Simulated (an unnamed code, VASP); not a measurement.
**One calculation of CsLa3, two programs**

```
Cs La
1.0
     7.47963    0.00000    0.00000
    -3.73982    6.47755    0.00000
     0.00000    0.00000    6.73079
Cs La
2 6
Cartesian
  0.0000 0.0000 0.0000
  0.0000 0.0000 3.3654
  -1.6191 2.8043 1.6827
  4.2415 0.0000 5.0481
  -2.1207 3.6732 5.0481
  3.2382 0.0000 1.6827
  2.1207 3.6732 1.6827
  1.6191 2.8043 5.0481
```

Change from the starting cell: species swapped into the RuBr3 type (P6_3/mcm, No. 193).

Alike in both runs: functional PBE; k mesh 3 × 3 × 4; occupations gaussian, width 0.1 eV; no spin polarisation.

The unnamed code relaxed the structure, and its values are those at the end. VASP's run is a single point on that final structure, the one shown.

```csv
,VASP,unnamed code
version,VASP 6.6.1,unnamed code
potentials or method,"VASP PAW PBE potentials, release 64 (Cs_sv, La)","scalar-relativistic, plane waves, PAW"
plane-wave cutoff (eV),520,420
valence electrons in the cell,84,84
```

```csv
,VASP,unnamed code,unnamed code less VASP
gap on the k mesh at the Fermi level (eV),none,none,-
pressure (GPa),0.2,0.1,-0.08
rms of the force components (eV/Å),0.010,0.004,-0.0064
```

A gap of «none» marks a metal or a gap that the smearing closes.

Neither program's run includes spin-orbit coupling.

Cost of the runs:

- unnamed code: 164 s of wall time on 1 thread of an Arm Neoverse V1, started by `dft run input.yaml --threads 1 --pin off --max-ram 2560MiB --backend cpu --events-out ev --progress --plain --runs-dir out`.

Each time is that of a single run on a shared host, so it is rough. The unnamed code's time covers its whole relaxation, of 10 steps. The unnamed code was a development build. These times show the scale of the cost.
